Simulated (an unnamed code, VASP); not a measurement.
**GaSb3 in VASP and in the unnamed code**

```xyz
4
Lattice="0.0000 3.5894 3.7865 3.5894 0.0000 3.7865 3.5894 3.5894 0.0000" Properties=species:S:1:pos:R:3 pbc="T T T"
Ga    0.0000    0.0000    0.0000
Sb    1.7947    1.7947    1.8932
Sb    5.3841    5.3841    5.6797
Sb    3.5894    3.5894    3.7865
```

Alike in both runs: task single point; functional LDA; k mesh 10 × 10 × 10; occupations gaussian, width 0.15 eV; no spin polarisation.

|  | VASP | unnamed code |
| --- | --- | --- |
| version | VASP 6.6.1 | unnamed code |
| potentials or method | VASP PAW LDA potentials, release 64 (Ga_d, Sb), cutoff 520 eV | scalar-relativistic, plane waves, PAW |
| valence electrons in the cell | 28 | 58 |

The unnamed code gave:

- gap on the k mesh at the Fermi level (eV): none
- pressure (GPa): -1.5
- traceless stress, the component that is largest in VASP (GPa): -1.16

What did VASP give for the same quantities?

gap on the k mesh at the Fermi level (eV): none; pressure (GPa): -1.4; traceless stress, the component that is largest in VASP (GPa): -1.18.

LDA's correlation is that of Perdew and Zunger in VASP and of Perdew and Wang (1992) in the unnamed code. A gap of «none» marks a metal or a gap that the smearing closes. VASP's potentials hold 28 valence electrons a cell and the unnamed code's 58, so a difference there can come from the potentials and not from the codes.

Neither program's run includes spin-orbit coupling.

Cost of the runs:

- unnamed code: 18 s of wall time on 2 threads of an Arm Neoverse N1, started by `dft run input.yaml --threads 2 --pin off --max-ram 4096MiB --backend cpu --events-out ev --progress --plain --runs-dir out`.

Each run was timed once on a shared host, so it is rough. A run may also have computed things that aren't shown. The unnamed code was a development build. These times show the scale of the cost.
